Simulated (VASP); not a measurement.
# RuRh2 (P6/mmm) in VASP: relaxation of cell and atoms with PBE

Aim: the relaxation of cell and atoms of RuRh2 with PBE.

All numbers are computed with VASP 6.6.1; they aren't measurements. Logs are shortened: lines on timing, memory, paths and dates and some standing lists are left out, and cuts for length are marked.

**1. The cell of the first run**

The structure is hexagonal, space group P6/mmm (No. 191). Conventional cell: a = 4.307 Å, b = 4.307 Å, c = 2.670 Å, α = 90.00°, β = 90.00°, γ = 120.00°. Within 3.5 Å of Ru (site symmetry 6/mmm) lie 2 Ru at 2.67 Å and 12 Rh at 2.82 Å. Within 3.3 Å of Rh (site symmetry -6m2) lie 5 Rh at 2.49 to 2.67 Å and 6 Ru at 2.82 Å.

**2. Relaxation of cell and atoms, PBE**

Input file INCAR:

```
SYSTEM = RuRh2
  PREC = Accurate
  ENCUT = 600
  EDIFF = 1E-7
  ISMEAR = 0
  SIGMA = 0.1
  LREAL = .False.
  LASPH = .True.
  NELM = 100
  ALGO = Fast
  ISIF = 3
  LWAVE = .False.
  LCHARG = .False.
  GGA = PE
  IBRION = 2
  NSW = 100
  EDIFFG = -0.01
```

Input file KPOINTS:

```
regular mesh
0
Gamma
  12 12 18
  0 0 0
```

Input file POSCAR:

```
RuRh2
1.0
    4.3067963925      0.0000000000      0.0000000000
   -2.1533981963      3.7297950848      0.0000000000
    0.0000000000      0.0000000000      2.6696824057
Ru Rh
1 2
Direct
    0.0000000000      0.0000000000      0.0000000000
    0.3333333333      0.6666666667      0.5000000000
    0.6666666667      0.3333333333      0.5000000000
```

Potentials or basis: VASP PAW PBE potentials, release 64 (Ru_pv, Rh_pv).

Run with:

```
$ cat potpaw_PBE.64/Ru_pv/POTCAR potpaw_PBE.64/Rh_pv/POTCAR > POTCAR
$ mpirun -np 1 vasp_std > vasp.out
```

OUTCAR:

```text
SYSTEM = RuRh2
   PREC = Accurate
   ENCUT = 600
   EDIFF = 1E-7
   ISMEAR = 0
   LREAL = .False.
   LASPH = .True.
   NELM = 100
   ISIF = 3
   GGA = PE
   IBRION = 2
   NSW = 100
   EDIFFG = -0.01

 ion  position               nearest neighbor table
   1  0.000  0.000  0.000-   2 2.82   3 2.82   2 2.82   3 2.82   2 2.82   2 2.82   3 2.82   3 2.82
                             3 2.82   3 2.82   2 2.82   2 2.82
   2  0.333  0.667  0.500-   3 2.49   3 2.49   3 2.49   1 2.82   1 2.82   1 2.82   1 2.82   1 2.82
                             1 2.82
   3  0.667  0.333  0.500-   2 2.49   2 2.49   2 2.49   1 2.82   1 2.82   1 2.82   1 2.82   1 2.82
                             1 2.82

  LATTYP: Found a hexagonal cell.
 ALAT       =     4.3067963925
 C/A-ratio  =     0.6198766235

  Lattice vectors:

 A1 = (   4.3067963925,   0.0000000000,   0.0000000000)
 A2 = (  -2.1533981963,   3.7297950848,   0.0000000000)
 A3 = (   0.0000000000,   0.0000000000,   2.6696824057)

Analysis of symmetry for initial positions (statically):
=====================================================================
 Subroutine PRICEL returns:
 Original cell was already a primitive cell.

 Routine SETGRP: Setting up the symmetry group for a
 hexagonal supercell.

 Subroutine GETGRP returns: Found 24 space group operations
 (whereof 24 operations were pure point group operations)
 out of a pool of 24 trial point group operations.

The static configuration has the point symmetry D_6h.

Analysis of symmetry for dynamics (positions and initial velocities):
=====================================================================
 Subroutine PRICEL returns:
 Original cell was already a primitive cell.

 Routine SETGRP: Setting up the symmetry group for a
 hexagonal supercell.

 Subroutine GETGRP returns: Found 24 space group operations
 (whereof 24 operations were pure point group operations)
 out of a pool of 24 trial point group operations.

The dynamic configuration has the point symmetry D_6h.

 Subroutine INISYM returns: Found 24 space group operations
 (whereof 24 operations are pure point group operations),
 and found     1 'primitive' translations

----------------------------------------------------------------------------------------

                                     Primitive cell

  volume of cell :      42.8844

  direct lattice vectors                    reciprocal lattice vectors
     4.306796392  0.000000000  0.000000000     0.232191148  0.134055622  0.000000000
    -2.153398196  3.729795085  0.000000000     0.000000000  0.268111244  0.000000000
     0.000000000  0.000000000  2.669682406     0.000000000  0.000000000  0.374576391

  length of vectors
     4.306796392  4.306796392  2.669682406     0.268111244  0.268111244  0.374576391

  position of ions in fractional coordinates (direct lattice)
     0.000000000  0.000000000  0.000000000
     0.333333333  0.666666667  0.500000000
     0.666666667  0.333333333  0.500000000

  ion indices of the primitive-cell ions
   primitive index   ion index
                 1           1
                 2           2
                 3           3

----------------------------------------------------------------------------------------

 KPOINTS: regular mesh

Automatic generation of k-mesh.
 Grid dimensions read from file:
 generate k-points for:   12   12   18

 Generating k-lattice:

  Cartesian coordinates                     Fractional coordinates (reciprocal lattice)
     0.019349262  0.011171302  0.000000000     0.083333333  0.000000000  0.000000000
     0.000000000  0.022342604  0.000000000     0.000000000  0.083333333  0.000000000
     0.000000000  0.000000000  0.020809799     0.000000000  0.000000000  0.055555556

  Length of vectors
     0.022342604  0.022342604  0.020809799

  Shift w.r.t. Gamma in fractional coordinates (k-lattice)
     0.000000000  0.000000000  0.000000000

 Subroutine IBZKPT returns following result:
 ===========================================

 Found    190 irreducible k-points:

 Following reciprocal coordinates:
            Coordinates               Weight
  0.000000  0.000000  0.000000      1.000000
  0.083333 -0.000000  0.000000      6.000000
  0.166667 -0.000000  0.000000      6.000000
  0.250000 -0.000000  0.000000      6.000000
  0.333333  0.000000  0.000000      6.000000
  0.416667 -0.000000  0.000000      6.000000
[... 16 lines left out ...]
  0.250000 -0.000000  0.055556     12.000000
  0.333333  0.000000  0.055556     12.000000
 [... further k-points ...]
   k-points           NKPTS =    190   k-points in BZ     NKDIM =    190   number of bands    NBANDS=     26
   number of dos      NEDOS =    301   number of ions     NIONS =      3
   total plane-waves  NPLWV =  31104
   dimension x,y,z NGX =    36 NGY =   36 NGZ =   24
   dimension x,y,z NGXF=    72 NGYF=   72 NGZF=   48
   ions per type =               1   2
   NGX,Y,Z   is equivalent  to a cutoff of  13.90, 13.90, 14.95 a.u.
   NGXF,Y,Z  is equivalent  to a cutoff of  27.79, 27.79, 29.89 a.u.
 SYSTEM =  RuRh2
   PREC   = accura    normal or accurate (medium, high low for compatibility)
   ISTART =      0    job   : 0-new  1-cont  2-samecut
   ICHARG =      2    charge: 1-file 2-atom 10-const
   ISPIN  =      1    spin polarized calculation?
   LNONCOLLINEAR =      F non collinear calculations
   LSORBIT =      F    spin-orbit coupling
   LASPH  =      T    aspherical Exc in radial PAW
   ENCUT  =  600.0 eV  44.10 Ry    6.64 a.u.   8.60  8.60  5.33*2*pi/ulx,y,z
   NELM   =    100;   NELMIN=  2; NELMDL= -5     # of ELM steps
   EDIFF  = 0.1E-06   stopping-criterion for ELM
   LREAL  =      F    real-space projection
   EDIFFG = -.1E-01   stopping-criterion for IOM
   NSW    =    100    number of steps for IOM
   IBRION =      2    ionic relax: 0-MD 1-quasi-New 2-CG
   NFREE  =      1    steps in history (QN), initial steepest desc. (CG)
   ISIF   =      3    stress and relaxation
   ISYM   =      2    0-nonsym 1-usesym 2-fastsym
   POTIM  = 0.5000    time-step for ionic-motion
   TEBEG  =    0.0;   TEEND  =   0.0 temperature during run
   PSTRESS=    0.0 pullay stress
   NELECT =      44.0000    total number of electrons
   NUPDOWN=      -1.0000    fix difference up-down
   EMIN   =  10.00;   EMAX   =-10.00  energy-range for DOS
   EFERMI =   0.00;   METHOD = LEGACY
   ISMEAR =     0;   SIGMA  =   0.10  broadening in eV -4-tet -1-fermi 0-gaus
   EFERMI_NEDOS =   21; number of points for ismear=-14 and -15
   IALGO  =     68    algorithm
   IMIX   =      4    mixing-type and parameters
     AMIX     =   0.40;   BMIX     =  1.00
     AMIX_MAG =   1.60;   BMIX_MAG =  1.00
  volume/ion in A,a.u.               =      14.29        96.47
  Fermi-wavevector in a.u.,A,eV,Ry     =   1.651174  3.120266 37.094577  2.726374
  Thomas-Fermi vector in A             =   2.739998
   LORBIT       =      0    0 simple, 1 ext, 2 COOP (PROOUT), +10 PAW based schemes
   GGA     = PE    functional components
   LHFCALC =     F    Hartree Fock is set to
   AEXX    =    0.0000 exact exchange contribution
   IVDW    =     0    specifies the selected vdW correction
   LEPSILON=     F    determine dielectric tensor
   LRPA    =     F    only Hartree local field effects (RPA)
 conjugate gradient relaxation of ions
 non-spin polarized calculation
 RMM-DIIS sequential band-by-band and
 Gauss-broadening in eV      SIGMA  =   0.10
  energy-cutoff  :      600.00
  volume of cell :       42.88
 maximum number of plane-waves:      1450
 NGX is ok and might be reduce to    36

--------------------------------------- Ionic step        1  -------------------------------------------

 number of electron      44.0000009 magnetization

 Free energy of the ion-electron system (eV)
  ---------------------------------------------------
  ext. energy  EPLUGINS =         0.00000000
  ---------------------------------------------------
  free energy    TOTEN  =       -23.02860998 eV

  energy without entropy =      -23.00656364  energy(sigma->0) =      -23.01758681

------------------------ aborting loop because EDIFF is reached ----------------------------------------

  FORCE on cell =-STRESS in cart. coord.  units (eV):
  Direction    XX          YY          ZZ          XY          YZ          ZX
  --------------------------------------------------------------------------------------
  -------------------------------------------------------------------------------------
  Total        0.2290737      0.2290737     -0.9763012     -0.0000000     -0.0000000      0.0000000
  in kB        8.5582869      8.5582869    -36.4750161     -0.0000000     -0.0000000      0.0000000
  external PRESSURE =      -6.4528141 kB  Pullay stress =       0.0000000 kB

 VOLUME and BASIS-vectors are now :
 -----------------------------------------------------------------------------
  energy-cutoff  :      600.00
  volume of cell :       42.88
      direct lattice vectors                 reciprocal lattice vectors
     4.306796392  0.000000000  0.000000000     0.232191148  0.134055622  0.000000000
    -2.153398196  3.729795085  0.000000000     0.000000000  0.268111244  0.000000000
     0.000000000  0.000000000  2.669682406     0.000000000  0.000000000  0.374576391
[... 149 lines left out ...]
 POSITION                                       TOTAL-FORCE (eV/Angst)
 -----------------------------------------------------------------------------------
     -0.00000      0.00000      0.00000         0.000000      0.000000     -0.000000
     -0.00000      2.49782      1.32308        -0.000000      0.000000      0.000000
      2.16318      1.24891      1.32308         0.000000     -0.000000     -0.000000
 -----------------------------------------------------------------------------------
    total drift:                                0.000000      0.000000     -0.000000

  FREE ENERGIE OF THE ION-ELECTRON SYSTEM (eV)
  ---------------------------------------------------
  free  energy   TOTEN  =       -23.0331712694 eV

  energy  without entropy=      -23.0123446845  energy(sigma->0) =      -23.02275798

--------------------------------------- Ionic step        6  -------------------------------------------

 number of electron      44.0000014 magnetization

 Free energy of the ion-electron system (eV)
  ---------------------------------------------------
  ext. energy  EPLUGINS =         0.00000000
  ---------------------------------------------------
  free energy    TOTEN  =       -23.03368114 eV

  energy without entropy =      -23.01286894  energy(sigma->0) =      -23.02327504

 E-fermi :  11.6164     XC(G=0): -13.7976

 val. band max:       11.6141640485   @ k =   0.5000  -0.0000   0.0556
 cond. band min:      11.6167311354   @ k =   0.5000  -0.0000   0.0556
 fundamental gap:      0.0025670869
 Fermi energy:        11.6163707525

 k-point     1 :       0.0000    0.0000    0.0000
  band No.  band energies     occupation
      1     -35.4321      2.00000
      2     -35.4321      2.00000
      3     -34.9068      2.00000
      4     -34.9068      2.00000
      5     -34.7693      2.00000
      6     -34.6549      2.00000
[... 18 lines left out ...]
     25      12.6481      0.00000
     26      20.0346      0.00000
[... 644 lines left out ...]
      4     -34.8635      2.00000
      5     -34.7588      2.00000
      6     -34.6924      2.00000
[... 18 lines left out ...]
     25      12.3777      0.00000
     26      14.1166      0.00000

 [... further k-points ...]

------------------------ aborting loop because EDIFF is reached ----------------------------------------

  FORCE on cell =-STRESS in cart. coord.  units (eV):
  Direction    XX          YY          ZZ          XY          YZ          ZX
  --------------------------------------------------------------------------------------
  -------------------------------------------------------------------------------------
  Total        0.0081431      0.0081431      0.0297804     -0.0000000      0.0000000      0.0000000
  in kB        0.3052331      0.3052331      1.1162730     -0.0000000      0.0000000      0.0000000
  external PRESSURE =       0.5755797 kB  Pullay stress =       0.0000000 kB

 VOLUME and BASIS-vectors are now :
 -----------------------------------------------------------------------------
  energy-cutoff  :      600.00
  volume of cell :       42.74
      direct lattice vectors                 reciprocal lattice vectors
     4.319305098 -0.000000000 -0.000000000     0.231518723  0.133667397  0.000000000
    -2.159652549  3.740627941  0.000000000     0.000000000  0.267334794  0.000000000
    -0.000000000 -0.000000000  2.645523953    -0.000000000 -0.000000000  0.377996956

 POSITION                                       TOTAL-FORCE (eV/Angst)
 -----------------------------------------------------------------------------------
      4.31931     -0.00000      0.00000         0.000000      0.000000     -0.000000
     -0.00000      2.49375      1.32276        -0.000000     -0.000000      0.000000
      2.15965      1.24688      1.32276         0.000000      0.000000     -0.000000
 -----------------------------------------------------------------------------------
    total drift:                                0.000000      0.000000     -0.000000

  FREE ENERGIE OF THE ION-ELECTRON SYSTEM (eV)
  ---------------------------------------------------
  free  energy   TOTEN  =       -23.0336811382 eV

  energy  without entropy=      -23.0128689371  energy(sigma->0) =      -23.02327504

 reached required accuracy - stopping structural energy minimisation
```

Wall time 29 min (1 thread of Intel Xeon 8259CL, shared host); peak memory 0.37 GiB.

Results:

```yaml
Free_energy: -23.0337 eV
Relaxed_volume: 14.25 Å³/atom
Relaxed_cell: a = 4.319 Å, b = 4.319 Å, c = 2.646 Å, α = 90.00°, β = 90.00°, γ = 120.00°
Space_group_after_relaxing_to_0.1_Å: P6/mmm (No. 191)
Energy_gained_by_relaxing: 1.7 meV/atom
Ionic_steps: 6
Pressure_after_relaxing: 0.1 GPa
Band_gap_on_the_k_mesh: zero (bands 22 and 23 overlap by 2.37 eV)
```

Stress tensor (GPa, compression positive):
```
0.03 0.00 0.00
0.00 0.03 0.00
0.00 0.00 0.11
```

Step by step:
```tsv
step	energy change (eV)	largest force (eV/Å)	pressure (GPa)	volume (Å³)
1	0.0000	0.0000	-0.65	42.88
2	-0.0020	0.0000	1.35	42.52
3	-0.0050	0.0000	0.40	42.68
4	-0.0050	0.0000	0.48	42.67
5	-0.0046	0.0000	-0.89	42.89
6	-0.0051	0.0000	0.06	42.74
```

Final structure:
```cif
data_structure
_symmetry_space_group_name_H-M 'P 1'
_symmetry_Int_Tables_number 1
_cell_length_a 4.3193
_cell_length_b 4.3193
_cell_length_c 2.6455
_cell_angle_alpha 90.000
_cell_angle_beta 90.000
_cell_angle_gamma 120.000
_cell_volume 42.74
loop_
_atom_site_label
_atom_site_type_symbol
_atom_site_fract_x
_atom_site_fract_y
_atom_site_fract_z
_atom_site_occupancy
Ru1 Ru 0.00000 0.00000 0.00000 1
Rh1 Rh 0.33333 0.66667 0.50000 1
Rh2 Rh 0.66667 0.33333 0.50000 1
```

Levels at points of the mesh, in eV from the Fermi level:
| k point | band 19 | band 20 | band 21 | band 22 | band 23 | band 24 | band 25 | band 26 |
| --- | --- | --- | --- | --- | --- | --- | --- | --- |
| (0.00, 0.00, 0.00) | -2.29 | -1.68 | -1.68 | -1.29 | -1.29 | 1.03 | 1.03 | 8.42 |
| (0.50, 0.00, 0.00) | -1.46 | -1.11 | 0.06 | 0.14 | 0.34 | 0.35 | 0.60 | 1.01 |
| (0.00, 0.00, 0.50) | -2.33 | 0.43 | 0.43 | 0.61 | 0.61 | 1.43 | 3.51 | 3.61 |
| (0.50, 0.00, 0.50) | -1.22 | -0.85 | -0.50 | 0.43 | 1.14 | 1.16 | 2.85 | 3.60 |
